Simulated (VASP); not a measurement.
# Al3Rh2 (P-6m2) in VASP: relaxation of cell and atoms with PBE

Aim: the relaxation of cell and atoms of Al3Rh2 with PBE.

All numbers are computed with VASP 6.6.1; they aren't measurements. Logs are shortened: lines on timing, memory, paths and dates and some standing lists are left out, and cuts for length are marked.

### 1 The cell of the first run

Symmetry: P-6m2, No. 187, hexagonal system. Conventional cell: a = 4.134 Å, b = 4.134 Å, c = 5.273 Å, α = 90.00°, β = 90.00°, γ = 120.00°. Al (site symmetry 3m) has 5 Al at 2.52 to 2.75 Å and 6 Rh at 2.70 to 2.75 Å within 3.3 Å. Al (site symmetry -6m2) has 5 Rh at 2.39 to 2.64 Å and 6 Al at 2.75 Å within 3.2 Å. Within 3.6 Å of Rh (site symmetry -6m2) lie 8 Al at 2.64 to 2.70 Å and 6 Rh at 3.56 Å. Rh (site symmetry -6m2) has 9 Al at 2.39 to 2.75 Å within 3.2 Å.

The cell was generated, and may not be a known phase.

### 2 Relaxation of cell and atoms, PBE

File INCAR:

```
  PREC = Accurate
  ENCUT = 600
  EDIFF = 1E-6
  ISMEAR = 0
  SIGMA = 0.1
  LREAL = F
  LASPH = T
  NELM = 60
  ALGO = Fast
  ISIF = 3
  LWAVE = F
  LCHARG = F
  GGA = PE
  IBRION = 2
  NSW = 100
  EDIFFG = -0.01
```

File KPOINTS:

```
Automatic mesh
0
Gamma
  12 12 8
```

File POSCAR:

```
Al3Rh2
1.0
    4.1341671611      0.0000000000      0.0000000000
   -2.0670835806      3.5802937850      0.0000000000
    0.0000000000      0.0000000000      5.2729604481
Al Rh
3 2
Direct
    0.0000000000      0.0000000000      0.7393757039
    0.0000000000      0.0000000000      0.2606242961
    0.6666666667      0.3333333333      0.0000000000
    0.6666666667      0.3333333333      0.5000000000
    0.3333333333      0.6666666667      0.0000000000
```

Potentials or basis: VASP PAW PBE potentials, release 64 (Al, Rh_pv).

The run is started by

```sh
> cat potpaw_PBE.64/Al/POTCAR potpaw_PBE.64/Rh_pv/POTCAR > POTCAR
> mpirun -np 1 vasp_std > vasp.out
```

OUTCAR:

```text
PREC = Accurate
   ENCUT = 600
   EDIFF = 1E-6
   ISMEAR = 0
   LREAL = F
   LASPH = T
   NELM = 60
   ISIF = 3
   GGA = PE
   IBRION = 2
   NSW = 100
   EDIFFG = -0.01

 ion  position               nearest neighbor table
   1  0.000  0.000  0.739-   2 2.52   4 2.70   4 2.70   4 2.70   2 2.75   5 2.75   3 2.75   3 2.75
                             5 2.75   5 2.75   3 2.75
   2  0.000  0.000  0.261-   1 2.52   4 2.70   4 2.70   4 2.70   1 2.75   3 2.75   5 2.75   3 2.75
                             5 2.75   5 2.75   3 2.75
   3  0.667  0.333  0.000-   5 2.39   5 2.39   5 2.39   4 2.64   4 2.64   1 2.75   2 2.75   1 2.75
                             2 2.75   1 2.75   2 2.75
   4  0.667  0.333  0.500-   3 2.64   3 2.64   1 2.70   2 2.70   1 2.70   2 2.70   1 2.70   2 2.70

   5  0.333  0.667  0.000-   3 2.39   3 2.39   3 2.39   1 2.75   2 2.75   2 2.75   1 2.75   2 2.75
                             1 2.75

  LATTYP: Found a hexagonal cell.
 ALAT       =     4.1341671611
 C/A-ratio  =     1.2754589359

  Lattice vectors:

 A1 = (   4.1341671611,   0.0000000000,   0.0000000000)
 A2 = (  -2.0670835806,   3.5802937850,   0.0000000000)
 A3 = (   0.0000000000,   0.0000000000,   5.2729604481)

Analysis of symmetry for initial positions (statically):
=====================================================================
 Subroutine PRICEL returns:
 Original cell was already a primitive cell.

 Routine SETGRP: Setting up the symmetry group for a
 hexagonal supercell.

 Subroutine GETGRP returns: Found 12 space group operations
 (whereof 12 operations were pure point group operations)
 out of a pool of 24 trial point group operations.

The static configuration has the point symmetry D_3h.

Analysis of symmetry for dynamics (positions and initial velocities):
=====================================================================
 Subroutine PRICEL returns:
 Original cell was already a primitive cell.

 Routine SETGRP: Setting up the symmetry group for a
 hexagonal supercell.

 Subroutine GETGRP returns: Found 12 space group operations
 (whereof 12 operations were pure point group operations)
 out of a pool of 24 trial point group operations.

The dynamic configuration has the point symmetry D_3h.

 Subroutine INISYM returns: Found 12 space group operations
 (whereof 12 operations are pure point group operations),
 and found     1 'primitive' translations

----------------------------------------------------------------------------------------

                                     Primitive cell

  volume of cell :      78.0479

  direct lattice vectors                    reciprocal lattice vectors
     4.134167161  0.000000000  0.000000000     0.241886687  0.139653344  0.000000000
    -2.067083581  3.580293785  0.000000000     0.000000000  0.279306688  0.000000000
     0.000000000  0.000000000  5.272960448     0.000000000  0.000000000  0.189646786

  length of vectors
     4.134167161  4.134167161  5.272960448     0.279306688  0.279306688  0.189646786

  position of ions in fractional coordinates (direct lattice)
     0.000000000  0.000000000  0.739375704
     0.000000000  0.000000000  0.260624296
     0.666666667  0.333333333  0.000000000
     0.666666667  0.333333333  0.500000000
     0.333333333  0.666666667  0.000000000

  ion indices of the primitive-cell ions
   primitive index   ion index
                 1           1
                 2           2
                 3           3
                 4           4
                 5           5

----------------------------------------------------------------------------------------

 KPOINTS: Automatic mesh

Automatic generation of k-mesh.
 Grid dimensions read from file:
 generate k-points for:   12   12    8

 Generating k-lattice:

  Cartesian coordinates                     Fractional coordinates (reciprocal lattice)
     0.020157224  0.011637779  0.000000000     0.083333333  0.000000000  0.000000000
     0.000000000  0.023275557  0.000000000     0.000000000  0.083333333  0.000000000
     0.000000000  0.000000000  0.023705848     0.000000000  0.000000000  0.125000000

  Length of vectors
     0.023275557  0.023275557  0.023705848

  Shift w.r.t. Gamma in fractional coordinates (k-lattice)
     0.000000000  0.000000000  0.000000000

 Subroutine IBZKPT returns following result:
 ===========================================

 Found     95 irreducible k-points:

 Following reciprocal coordinates:
            Coordinates               Weight
  0.000000  0.000000  0.000000      1.000000
  0.083333  0.000000  0.000000      6.000000
  0.166667  0.000000  0.000000      6.000000
  0.250000 -0.000000  0.000000      6.000000
  0.333333  0.000000  0.000000      6.000000
  0.416667  0.000000  0.000000      6.000000
[... 16 lines left out ...]
  0.250000 -0.000000  0.125000     12.000000
  0.333333  0.000000  0.125000     12.000000
 [... further k-points ...]
   k-points           NKPTS =     95   k-points in BZ     NKDIM =     95   number of bands    NBANDS=     23
   number of dos      NEDOS =    301   number of ions     NIONS =      5
   total plane-waves  NPLWV =  54432
   dimension x,y,z NGX =    36 NGY =   36 NGZ =   42
   dimension x,y,z NGXF=    72 NGYF=   72 NGZF=   84
   ions per type =               3   2
   NGX,Y,Z   is equivalent  to a cutoff of  14.48, 14.48, 13.24 a.u.
   NGXF,Y,Z  is equivalent  to a cutoff of  28.95, 28.95, 26.48 a.u.
 SYSTEM =  unknown system
   PREC   = accura    normal or accurate (medium, high low for compatibility)
   ISTART =      0    job   : 0-new  1-cont  2-samecut
   ICHARG =      2    charge: 1-file 2-atom 10-const
   ISPIN  =      1    spin polarized calculation?
   LNONCOLLINEAR =      F non collinear calculations
   LSORBIT =      F    spin-orbit coupling
   LASPH  =      T    aspherical Exc in radial PAW
   ENCUT  =  600.0 eV  44.10 Ry    6.64 a.u.   8.26  8.26 10.53*2*pi/ulx,y,z
   NELM   =     60;   NELMIN=  2; NELMDL= -5     # of ELM steps
   EDIFF  = 0.1E-05   stopping-criterion for ELM
   LREAL  =      F    real-space projection
   EDIFFG = -.1E-01   stopping-criterion for IOM
   NSW    =    100    number of steps for IOM
   IBRION =      2    ionic relax: 0-MD 1-quasi-New 2-CG
   NFREE  =      1    steps in history (QN), initial steepest desc. (CG)
   ISIF   =      3    stress and relaxation
   ISYM   =      2    0-nonsym 1-usesym 2-fastsym
   POTIM  = 0.5000    time-step for ionic-motion
   TEBEG  =    0.0;   TEEND  =   0.0 temperature during run
   PSTRESS=    0.0 pullay stress
   NELECT =      39.0000    total number of electrons
   NUPDOWN=      -1.0000    fix difference up-down
   EMIN   =  10.00;   EMAX   =-10.00  energy-range for DOS
   EFERMI =   0.00;   METHOD = LEGACY
   ISMEAR =     0;   SIGMA  =   0.10  broadening in eV -4-tet -1-fermi 0-gaus
   EFERMI_NEDOS =   21; number of points for ismear=-14 and -15
   IALGO  =     68    algorithm
   IMIX   =      4    mixing-type and parameters
     AMIX     =   0.40;   BMIX     =  1.00
     AMIX_MAG =   1.60;   BMIX_MAG =  1.00
  volume/ion in A,a.u.               =      15.61       105.34
  Fermi-wavevector in a.u.,A,eV,Ry     =   1.299100  2.454943 22.962024  1.687661
  Thomas-Fermi vector in A             =   2.430386
   LORBIT       =      0    0 simple, 1 ext, 2 COOP (PROOUT), +10 PAW based schemes
   GGA     = PE    functional components
   LHFCALC =     F    Hartree Fock is set to
   AEXX    =    0.0000 exact exchange contribution
   IVDW    =     0    specifies the selected vdW correction
   LEPSILON=     F    determine dielectric tensor
   LRPA    =     F    only Hartree local field effects (RPA)
 conjugate gradient relaxation of ions
 non-spin polarized calculation
 RMM-DIIS sequential band-by-band and
 Gauss-broadening in eV      SIGMA  =   0.10
  energy-cutoff  :      600.00
  volume of cell :       78.05
 maximum number of plane-waves:      2667
 NGX is ok and might be reduce to    36

--------------------------------------- Ionic step        1  -------------------------------------------

 number of electron      39.0000003 magnetization

 Free energy of the ion-electron system (eV)
  ---------------------------------------------------
  ext. energy  EPLUGINS =         0.00000000
  ---------------------------------------------------
  free energy    TOTEN  =       -28.17203360 eV

  energy without entropy =      -28.15549236  energy(sigma->0) =      -28.16376298

------------------------ aborting loop because EDIFF is reached ----------------------------------------

  FORCE on cell =-STRESS in cart. coord.  units (eV):
  Direction    XX          YY          ZZ          XY          YZ          ZX
  --------------------------------------------------------------------------------------
  -------------------------------------------------------------------------------------
  Total        0.2186788      0.2186788     -0.1294196     -0.0000000     -0.0000000      0.0000000
  in kB        4.4890673      4.4890673     -2.6567426     -0.0000000     -0.0000000      0.0000000
  external PRESSURE =       2.1071307 kB  Pullay stress =       0.0000000 kB
[... 258 lines left out ...]
  energy  without entropy=      -28.1558801321  energy(sigma->0) =      -28.16419905

--------------------------------------- Ionic step        8  -------------------------------------------

 number of electron      39.0000002 magnetization

 Free energy of the ion-electron system (eV)
  ---------------------------------------------------
  ext. energy  EPLUGINS =         0.00000000
  ---------------------------------------------------
  free energy    TOTEN  =       -28.17252678 eV

  energy without entropy =      -28.15588669  energy(sigma->0) =      -28.16420673

 E-fermi :   8.7150     XC(G=0): -11.3598

 val. band max:        8.7139425165   @ k =   0.3333   0.0833   0.5000
 cond. band min:       8.7227762754   @ k =   0.1667   0.1667   0.5000
 fundamental gap:      0.0088337589
 Fermi energy:         8.7149788656

 k-point     1 :       0.0000    0.0000    0.0000
  band No.  band energies     occupation
      1     -37.5167      2.00000
      2     -37.5167      2.00000
      3     -37.3002      2.00000
      4     -37.2305      2.00000
      5     -37.2305      2.00000
      6     -37.2242      2.00000
[... 613 lines left out ...]
     22      10.7677      0.00000
     23      12.0569      0.00000

 [... further k-points ...]

------------------------ aborting loop because EDIFF is reached ----------------------------------------

  FORCE on cell =-STRESS in cart. coord.  units (eV):
  Direction    XX          YY          ZZ          XY          YZ          ZX
  --------------------------------------------------------------------------------------
  -------------------------------------------------------------------------------------
  Total        0.0194316      0.0194316      0.0112763     -0.0000000     -0.0000000      0.0000000
  in kB        0.3986777      0.3986777      0.2313551     -0.0000000     -0.0000000      0.0000000
  external PRESSURE =       0.3429035 kB  Pullay stress =       0.0000000 kB
[... 20 lines left out ...]
  FREE ENERGIE OF THE ION-ELECTRON SYSTEM (eV)
  ---------------------------------------------------
  free  energy   TOTEN  =       -28.1725267820 eV

  energy  without entropy=      -28.1558866876  energy(sigma->0) =      -28.16420673

 reached required accuracy - stopping structural energy minimisation
```

It took 6.2 min on 1 thread of Intel Xeon 6975P-C (Granite Rapids), shared host; peak memory 0.36 GiB.

Results:

| Item | Value |
| --- | --- |
| Free energy | -28.1725 eV |
| Relaxed volume | 15.62 Å³/atom |
| Relaxed cell | a = 4.140 Å, b = 4.140 Å, c = 5.261 Å, α = 90.00°, β = 90.00°, γ = 120.00° |
| Space group after relaxing (to 0.1 Å) | P-6m2 (No. 187) |
| Energy gained by relaxing | 0.1 meV/atom |
| Ionic steps | 8 |
| Pressure after relaxing | 0.0 GPa |
| Largest force after relaxing | 0.003 eV/Å |
| Band gap on the k mesh | zero (an odd number of electrons rules out a gap without spin polarisation) |

Forces in eV/Å, atoms in the order of the input:
```
Al   0.000  0.000  0.003
Al   0.000  0.000 -0.003
Al   0.000  0.000  0.000
Rh   0.000  0.000  0.000
Rh   0.000  0.000  0.000
```

The path:
| step | energy change (eV) | largest force (eV/Å) | pressure (GPa) | volume (Å³) |
| --- | --- | --- | --- | --- |
| 1 | 0.0000 | 0.0451 | 0.21 | 78.05 |
| 2 | -0.0003 | 0.0156 | -0.31 | 78.28 |
| 3 | -0.0004 | 0.0058 | -0.16 | 78.20 |
| 4 | -0.0004 | 0.0040 | -0.18 | 78.20 |
| 5 | -0.0005 | 0.0190 | 0.06 | 78.07 |
| 6 | -0.0005 | 0.0120 | -0.05 | 78.11 |
| 7 | -0.0005 | 0.0129 | -0.01 | 78.10 |
| 8 | -0.0005 | 0.0033 | 0.03 | 78.09 |

Final structure:
```
Al Rh
1.0
     4.13997    0.00000    0.00000
    -2.06999    3.58532    0.00000
     0.00000    0.00000    5.26104
Al Rh
3 2
Cartesian
  0.0000 0.0000 3.8885
  0.0000 0.0000 1.3726
  2.0700 1.1951 5.2610
  2.0700 1.1951 2.6305
  0.0000 2.3902 5.2610
```
